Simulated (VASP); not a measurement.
# CSO in VASP: notebook

Runs on CSO. Level: PBE+D3(BJ). Tasks: single point.

Program: VASP 6.6.1. These are calculated values, not measurements. Logs are shortened: lines on timing, memory, paths and dates and some standing lists are left out, and cuts for length are marked.

### Step 1. The cell of the first run

The cell holds a disordered packing, 30 atoms: a = 9.073 Å, b = 9.073 Å, c = 9.073 Å, α = 90.00°, β = 90.00°, γ = 90.00°.

### Step 2. Single point, PBE+D3(BJ)

Contents of INCAR:

```
SYSTEM = CSO
PREC = Accurate
ENCUT = 910
EDIFF = 1E-6
ISMEAR = -1
SIGMA = 0.05
LREAL = Auto
LASPH = .TRUE.
NELM = 120
ALGO = Normal
ISIF = 2
LWAVE = .FALSE.
LCHARG = .FALSE.
GGA = PE
IVDW = 12
NBANDS = 101
GGA_COMPAT = .FALSE.
```

Contents of KPOINTS:

```
Automatic mesh
0
G
  1 1 1
  0 0 0
```

Contents of POSCAR:

```
CSO
1.0
    9.0734730000      0.0000000000      0.0000000000
    0.0000000000      9.0734730000      0.0000000000
    0.0000000000      0.0000000000      9.0734730000
O C S
10 10 10
Direct
    0.7880047111      0.7996711827      0.1286590734
    0.1032618616      0.6891921165      1.0307221506
   -0.0435587192      0.4258442122      0.5557958420
    1.0484197052      1.0705252224      1.0676294387
    0.7063603271      0.1630850911      0.1414706776
    0.6003583482      0.0136099759      0.7999400487
    0.3383409683      0.1256526504      0.3072233003
    0.8649652700      0.4338903041      0.9129122032
    0.0348485922      0.8655069446      0.4136851120
    0.3380737219      0.2582851962      0.9283702396
    0.7481461455      0.7378628140      0.2339135579
    0.1517747755      0.6486166591      0.9185822099
   -0.0099811424      0.4096075222      0.4324772868
    1.0210814948      1.0363225777      0.9467537992
    0.7114808491      0.1411464097      0.2682083702
    0.5254408921     -0.0375929358      0.8910741591
    0.3231548041      0.1609932754      0.4300861467
    0.7738612618      0.5004141709      0.8509196631
    0.1488517915      0.8066479201      0.4031132322
    0.3851448874      0.3431995491      1.0131116964
    0.6968747272      0.6548433687      0.3763945420
    0.2157391250      0.5945115266      0.7679920997
    0.0336678247      0.3882140251      0.2671856185
    0.9854132187      0.9905532333      0.7841864875
    0.7166312780      0.1131919629      0.4387318134
    0.4236183556     -0.1062566844      1.0124645281
    0.3031174692      0.2056529890      0.5956856827
    0.6517313995      0.5912879721      0.7697089928
    0.3021152571      0.7282441269      0.3889932714
    0.4492634992      0.4576109213      1.1254276567
```

Potentials or basis: VASP PAW PBE potentials, release 64 (O_h, C_h, S).

Started as:

```
> cat potpaw_PBE.64/O_h/POTCAR potpaw_PBE.64/C_h/POTCAR potpaw_PBE.64/S/POTCAR > POTCAR
> mpirun -np 1 vasp_gam > vasp.out
```

OUTCAR:

```text
SYSTEM = CSO
   PREC = Accurate
   ENCUT = 910
   EDIFF = 1E-6
   ISMEAR = -1
   LREAL = Auto
   LASPH = .TRUE.
   NELM = 120
   ISIF = 2
   GGA = PE
   IVDW = 12
 IVDW          = 12

 ion  position               nearest neighbor table
   1  0.788  0.800  0.129-  11 1.17
   2  0.103  0.689  0.031-  12 1.17
   3  0.956  0.426  0.556-  13 1.17
   4  0.048  0.071  0.068-  14 1.17
   5  0.706  0.163  0.141-  15 1.17
   6  0.600  0.014  0.800-  16 1.17
   7  0.338  0.126  0.307-  17 1.17
   8  0.865  0.434  0.913-  18 1.17
   9  0.035  0.866  0.414-  19 1.17
  10  0.338  0.258  0.928-  20 1.17
  11  0.748  0.738  0.234-   1 1.17  21 1.57
  12  0.152  0.649  0.919-   2 1.17  22 1.56
  13  0.990  0.410  0.432-   3 1.17  23 1.56
  14  0.021  0.036  0.947-   4 1.17  24 1.57
  15  0.711  0.141  0.268-   5 1.17  25 1.57
  16  0.525  0.962  0.891-   6 1.17  26 1.57
  17  0.323  0.161  0.430-   7 1.17  27 1.57
  18  0.774  0.500  0.851-   8 1.17  28 1.57
  19  0.149  0.807  0.403-   9 1.17  29 1.57
  20  0.385  0.343  0.013-  10 1.17  30 1.57
  21  0.697  0.655  0.376-  11 1.57
  22  0.216  0.595  0.768-  12 1.56
  23  0.034  0.388  0.267-  13 1.56
  24  0.985  0.991  0.784-  14 1.57
  25  0.717  0.113  0.439-  15 1.57
  26  0.424  0.894  0.012-  16 1.57
  27  0.303  0.206  0.596-  17 1.57
  28  0.652  0.591  0.770-  18 1.57
  29  0.302  0.728  0.389-  19 1.57
  30  0.449  0.458  0.125-  20 1.57

  LATTYP: Found a simple cubic cell.
 ALAT       =     9.0734730000

  Lattice vectors:

 A1 = (   9.0734730000,   0.0000000000,   0.0000000000)
 A2 = (   0.0000000000,   9.0734730000,   0.0000000000)
 A3 = (   0.0000000000,   0.0000000000,   9.0734730000)

Analysis of symmetry for initial positions (statically):
=====================================================================
 Subroutine PRICEL returns:
 Original cell was already a primitive cell.

 Routine SETGRP: Setting up the symmetry group for a
 simple cubic supercell.

 Subroutine GETGRP returns: Found  1 space group operations
 (whereof  1 operations were pure point group operations)
 out of a pool of 48 trial point group operations.

The static configuration has the point symmetry C_1 .

Analysis of symmetry for dynamics (positions and initial velocities):
=====================================================================
 Subroutine PRICEL returns:
 Original cell was already a primitive cell.

 Routine SETGRP: Setting up the symmetry group for a
 simple cubic supercell.

 Subroutine GETGRP returns: Found  1 space group operations
 (whereof  1 operations were pure point group operations)
 out of a pool of 48 trial point group operations.

The dynamic configuration has the point symmetry C_1 .

 Subroutine INISYM returns: Found  1 space group operations
 (whereof  1 operations are pure point group operations),
 and found     1 'primitive' translations

----------------------------------------------------------------------------------------

                                     Primitive cell

  volume of cell :     747.0001

  direct lattice vectors                    reciprocal lattice vectors
     9.073473000  0.000000000  0.000000000     0.110211382  0.000000000  0.000000000
     0.000000000  9.073473000  0.000000000     0.000000000  0.110211382  0.000000000
     0.000000000  0.000000000  9.073473000     0.000000000  0.000000000  0.110211382

  length of vectors
     9.073473000  9.073473000  9.073473000     0.110211382  0.110211382  0.110211382

  position of ions in fractional coordinates (direct lattice)
     0.788004711  0.799671183  0.128659073
     0.103261862  0.689192117  0.030722151
     0.956441281  0.425844212  0.555795842
     0.048419705  0.070525222  0.067629439
     0.706360327  0.163085091  0.141470678
     0.600358348  0.013609976  0.799940049
[... 22 lines left out ...]
     0.302115257  0.728244127  0.388993271
     0.449263499  0.457610921  0.125427657

  ion indices of the primitive-cell ions
   primitive index   ion index
                 1           1
                 2           2
                 3           3
                 4           4
                 5           5
                 6           6
[... 22 lines left out ...]
                29          29
                30          30

----------------------------------------------------------------------------------------

 KPOINTS: Automatic mesh

Automatic generation of k-mesh.
 Grid dimensions read from file:
 generate k-points for:    1    1    1

 Generating k-lattice:

  Cartesian coordinates                     Fractional coordinates (reciprocal lattice)
     0.110211382  0.000000000  0.000000000     1.000000000  0.000000000  0.000000000
     0.000000000  0.110211382  0.000000000     0.000000000  1.000000000  0.000000000
     0.000000000  0.000000000  0.110211382     0.000000000  0.000000000  1.000000000

  Length of vectors
     0.110211382  0.110211382  0.110211382

  Shift w.r.t. Gamma in fractional coordinates (k-lattice)
     0.000000000  0.000000000  0.000000000

 Subroutine IBZKPT returns following result:
 ===========================================

 Found      1 irreducible k-points:

 Following reciprocal coordinates:
            Coordinates               Weight
  0.000000  0.000000  0.000000      1.000000
   k-points           NKPTS =      1   k-points in BZ     NKDIM =      1   number of bands    NBANDS=    101
   number of dos      NEDOS =    301   number of ions     NIONS =     30
   total plane-waves  NPLWV = 729000
   dimension x,y,z NGX =    90 NGY =   90 NGZ =   90
   dimension x,y,z NGXF=   180 NGYF=  180 NGZF=  180
   ions per type =              10  10  10
   NGX,Y,Z   is equivalent  to a cutoff of  16.49, 16.49, 16.49 a.u.
   NGXF,Y,Z  is equivalent  to a cutoff of  32.98, 32.98, 32.98 a.u.
 SYSTEM =  CSO
   PREC   = accura    normal or accurate (medium, high low for compatibility)
   ISTART =      0    job   : 0-new  1-cont  2-samecut
   ICHARG =      2    charge: 1-file 2-atom 10-const
   ISPIN  =      1    spin polarized calculation?
   LNONCOLLINEAR =      F non collinear calculations
   LSORBIT =      F    spin-orbit coupling
   LASPH  =      T    aspherical Exc in radial PAW
   ENCUT  =  910.0 eV  66.88 Ry    8.18 a.u.  22.32 22.32 22.32*2*pi/ulx,y,z
   NELM   =    120;   NELMIN=  2; NELMDL= -5     # of ELM steps
   EDIFF  = 0.1E-05   stopping-criterion for ELM
   LREAL  =      T    real-space projection
   EDIFFG = 0.1E-04   stopping-criterion for IOM
   NSW    =      0    number of steps for IOM
   IBRION =     -1    ionic relax: 0-MD 1-quasi-New 2-CG
   NFREE  =      0    steps in history (QN), initial steepest desc. (CG)
   ISIF   =      2    stress and relaxation
   ISYM   =      2    0-nonsym 1-usesym 2-fastsym
   POTIM  = 0.5000    time-step for ionic-motion
   TEBEG  =    0.0;   TEEND  =   0.0 temperature during run
   PSTRESS=    0.0 pullay stress
   NELECT =     160.0000    total number of electrons
   NUPDOWN=      -1.0000    fix difference up-down
   EMIN   =  10.00;   EMAX   =-10.00  energy-range for DOS
   EFERMI =   0.00;   METHOD = LEGACY
   ISMEAR =    -1;   SIGMA  =   0.05  broadening in eV -4-tet -1-fermi 0-gaus
   EFERMI_NEDOS =   21; number of points for ismear=-14 and -15
   IALGO  =     38    algorithm
   IMIX   =      4    mixing-type and parameters
     AMIX     =   0.40;   BMIX     =  1.00
     AMIX_MAG =   1.60;   BMIX_MAG =  1.00
  volume/ion in A,a.u.               =      24.90       168.03
  Fermi-wavevector in a.u.,A,eV,Ry     =   0.979508  1.851002 13.053915  0.959436
  Thomas-Fermi vector in A             =   2.110366
   LORBIT       =      0    0 simple, 1 ext, 2 COOP (PROOUT), +10 PAW based schemes
   GGA     = PE    functional components
   LHFCALC =     F    Hartree Fock is set to
   AEXX    =    0.0000 exact exchange contribution
   IVDW    =    12    specifies the selected vdW correction
   LEPSILON=     F    determine dielectric tensor
   LRPA    =     F    only Hartree local field effects (RPA)
 non-spin polarized calculation
  energy-cutoff  :      910.00
  volume of cell :      747.00
 maximum number of plane-waves:     23341
 NGX is ok and might be reduce to    90
   NGX = 45   NGY = 45   NGZ = 45

 number of electron     160.0000001 magnetization

 Free energy of the ion-electron system (eV)
  ---------------------------------------------------
  ext. energy  EPLUGINS =         0.00000000
  ---------------------------------------------------
  free energy    TOTEN  =      -199.82292913 eV

  energy without entropy =     -199.82292913  energy(sigma->0) =     -199.82292913

 E-fermi :  -0.8703     XC(G=0):  -6.7783

 val. band max:       -2.1698409396   @ k =   0.0000   0.0000   0.0000
 cond. band min:       2.4332123236   @ k =   0.0000   0.0000   0.0000
 fundamental gap:      4.6030532632
 Fermi energy:        -0.8702532167

 k-point     1 :       0.0000    0.0000    0.0000
  band No.  band energies     occupation
      1     -23.7638      2.00000
      2     -23.7254      2.00000
      3     -23.6946      2.00000
      4     -23.6332      2.00000
      5     -23.6028      2.00000
      6     -23.5575      2.00000
[... 84 lines left out ...]
     91       2.9619      0.00000
     92       2.9862      0.00000
 [bands above 92 left out]

------------------------ aborting loop because EDIFF is reached ----------------------------------------

 Edisp (eV)   -2.68713

 E8    (eV) :    -0.8195

  FORCE on cell =-STRESS in cart. coord.  units (eV):
  Direction    XX          YY          ZZ          XY          YZ          ZX
  --------------------------------------------------------------------------------------
  -------------------------------------------------------------------------------------
  Total      -1.69127    -1.82885    -3.58948    -0.03025    -0.03674     0.10605
  in kB      -3.62747    -3.92255    -7.69878    -0.06487    -0.07880     0.22746
  external pressure =       -5.08 kB  Pullay stress =        0.00 kB

 VOLUME and BASIS-vectors are now :
 -----------------------------------------------------------------------------
  energy-cutoff  :      910.00
  volume of cell :      747.00
      direct lattice vectors                 reciprocal lattice vectors
     9.073473000  0.000000000  0.000000000     0.110211382  0.000000000  0.000000000
     0.000000000  9.073473000  0.000000000     0.000000000  0.110211382  0.000000000
     0.000000000  0.000000000  9.073473000     0.000000000  0.000000000  0.110211382

 POSITION                                       TOTAL-FORCE (eV/Angst)
 -----------------------------------------------------------------------------------
      7.14994      7.25579      1.16738         0.019147      0.066255     -0.113368
      0.93694      6.25337      0.27876         0.001343      0.026325      0.046855
      8.67824      3.86389      5.04300        -0.011970      0.014801      0.023997
      0.43933      0.63991      0.61363         0.025595      0.027965      0.126234
      6.40914      1.47975      1.28363         0.001913     -0.025114     -0.014970
      5.44734      0.12349      7.25823         0.061412      0.043909     -0.065565
[... 22 lines left out ...]
      2.74123      6.60770      3.52952        -0.304053      0.155069      0.033901
      4.07638      4.15212      1.13806        -0.149959     -0.250726     -0.234182
 -----------------------------------------------------------------------------------
    total drift:                               -0.009438      0.008505      0.003245

  FREE ENERGIE OF THE ION-ELECTRON SYSTEM (eV)
  ---------------------------------------------------
  free  energy   TOTEN  =      -202.5100570475 eV

  energy  without entropy=     -202.5100570475  energy(sigma->0) =     -202.51005705
```

Run time: 8.2 min. Hardware: 1 thread of Intel Xeon 6975P-C (Granite Rapids), shared host; peak memory 1.2 GiB.

Results:

* Free energy: -202.5101 eV
* Pressure: -0.5 GPa
* Largest force: 0.421 eV/Å
* Dispersion energy per atom: -0.090 eV

Forces in eV/Å, atoms in the order of the input:
```
O    0.019  0.066 -0.113
O    0.001  0.026  0.047
O   -0.012  0.015  0.024
O    0.026  0.028  0.126
O    0.002 -0.025 -0.015
O    0.061  0.044 -0.066
O    0.009  0.003 -0.051
O   -0.018  0.005 -0.022
O    0.042 -0.026  0.000
O    0.036  0.053  0.139
C   -0.058 -0.184  0.323
C    0.080 -0.111 -0.272
C    0.066 -0.053 -0.275
C   -0.075 -0.097 -0.373
C    0.000 -0.017  0.376
C   -0.259 -0.194  0.269
C   -0.046  0.055  0.356
C   -0.167  0.135 -0.102
C    0.265 -0.118 -0.032
C    0.142  0.208  0.179
S    0.044  0.118 -0.220
S   -0.088  0.091  0.222
S   -0.070  0.037  0.261
S    0.056  0.065  0.249
S   -0.008  0.042 -0.379
S    0.189  0.140 -0.204
S    0.038 -0.056 -0.370
S    0.178 -0.151  0.123
S   -0.304  0.155  0.034
S   -0.150 -0.251 -0.234
```

Caveat: the k points lie up to 0.69 Å⁻¹ apart.

### Step 3. Single point, PBE+D3(BJ)

Contents of INCAR:

```
SYSTEM = CSO
ALGO     = Normal         ! electronic algorithm
EDIFF    = 1E-6           ! SCF threshold, eV
ENCUT    = 520            ! plane-wave cutoff, eV
GGA      = PE             ! functional
GGA_COMPAT= .FALSE.      
ISIF     = 2              ! what is computed and relaxed
ISMEAR   = -1             ! smearing method
IVDW     = 12             ! dispersion correction
LASPH    = .TRUE.         ! aspherical terms in the spheres
LCHARG   = .TRUE.         ! write CHGCAR
LELF     = .TRUE.         ! ELF
LREAL    = .FALSE.        ! projectors in reciprocal space
LVHAR    = .TRUE.       
LWAVE    = .FALSE.        ! write WAVECAR
NBANDS   = 101            ! bands
NELM     = 120            ! most SCF steps
PREC     = Accurate       ! precision mode
SIGMA    = 0.05           ! smearing width, eV
```

Contents of KPOINTS:

```
k-points
0
G
  1 1 1
  0 0 0
```

Contents of POSCAR:

```
CSO
1.0
    9.0734730000      0.0000000000      0.0000000000
    0.0000000000      9.0734730000      0.0000000000
    0.0000000000      0.0000000000      9.0734730000
O C S
10 10 10
Direct
    0.7667626277      0.7802745432      0.1212214992
    0.1202847025      0.4494309952      0.9494490147
    0.0107345886      0.3961437919      0.5654174537
    1.0243376489      1.0678931871      1.1324880782
    0.6423339773      0.1243294602      0.1129446244
    0.6280505822     -0.0138205073      0.8401523871
    0.3385252813      0.1346232033      0.3599062895
    0.8347740716      0.3924076261      0.8090286928
    0.0340332748      0.8094585172      0.3460416976
    0.4700956293      0.3392196130      0.8843912359
    0.7327734375      0.7058267545      0.2223294212
    0.1450381789      0.5585512846      0.8910039188
    0.0321155968      0.3932672748      0.4413084163
    1.0067258700      1.0583488814      1.0025047741
    0.6679581236      0.1437927903      0.2345959480
    0.5389887643     -0.0694001073      0.9168705302
    0.3290911870      0.2092914147      0.4562310374
    0.7834596521      0.5111714114      0.7783348228
    0.1585280520      0.8012036846      0.3449726472
    0.4338471057      0.3589364293      1.0129638342
    0.6988613952      0.5772982407      0.3184006830
    0.2509182537      0.6850739513      0.8447812651
    0.0346394374      0.3453694082      0.2757378569
    0.9820826050      1.0275337790      0.8344324163
    0.7286845952      0.1286277041      0.3985023155
    0.3924847740     -0.0663582732      1.0141651383
    0.3403878537      0.2608042147      0.6223526537
    0.6878292358      0.6331092846      0.7063667903
    0.3274600586      0.7657045984      0.3522906830
    0.3587380488      0.4185718082      1.1658049790
```

Potentials or basis: VASP PAW PBE potentials, release 64 (O, C, S).

Started as:

```
> cat potpaw_PBE.64/O/POTCAR potpaw_PBE.64/C/POTCAR potpaw_PBE.64/S/POTCAR > POTCAR
> mpirun -np 1 vasp_gam > vasp.out
```

Wall time 4 min (1 thread of Intel Xeon 8481C, shared host); peak memory 0.69 GiB.

It converged, with:

```
Free energy                : -197.0990 eV
Pressure                   : 1.8 GPa
Largest force              : 8.430 eV/Å
Dispersion energy per atom : -0.090 eV
```

Forces on the atoms (eV/Å):
```
O   -0.095  1.007  0.295
O   -2.551 -3.164  1.290
O   -0.132  1.048  3.541
O   -0.109  0.071 -1.390
O   -0.960  0.562 -3.218
O    0.498 -1.435 -0.100
O    0.213 -4.189 -7.313
O   -0.554  2.689  0.213
O   -4.702  0.768 -0.096
O   -0.640  0.138  4.173
C    1.137  1.696 -3.398
C    2.648  1.679 -0.738
C   -0.364 -1.402 -3.351
C    0.012 -0.651  0.512
C    1.992 -0.928  4.393
C   -1.605  2.501  0.138
C    0.144  3.032  7.813
C    0.197 -3.662 -0.201
C    4.719 -1.160  0.348
C   -0.635  1.277 -1.528
S   -1.069 -2.725  3.012
S   -0.565  1.153 -1.018
S    0.308  0.814 -0.069
S    0.199  0.353  0.640
S   -0.786  0.613 -0.738
S    1.088 -0.865 -0.303
S   -0.283  0.819 -0.613
S    0.068  0.956  0.189
S   -0.055  0.253 -0.006
S    1.879 -1.246 -2.475
```

Stress tensor (GPa, compression positive):
```
 1.42  1.16  0.15
 1.16  2.15 -0.23
 0.15 -0.23  1.89
```

Levels at points of the mesh, in eV from the Fermi level:
| k point | band 77 | band 78 | band 79 | band 80 | band 81 | band 82 | band 83 | band 84 |
| --- | --- | --- | --- | --- | --- | --- | --- | --- |
| (0.00, 0.00, 0.00) | -1.67 | -1.59 | -1.47 | -1.29 | 2.08 | 2.25 | 2.39 | 2.58 |

Caveat: the k points lie up to 0.69 Å⁻¹ apart; the atoms stand as in a frame of molecular dynamics.
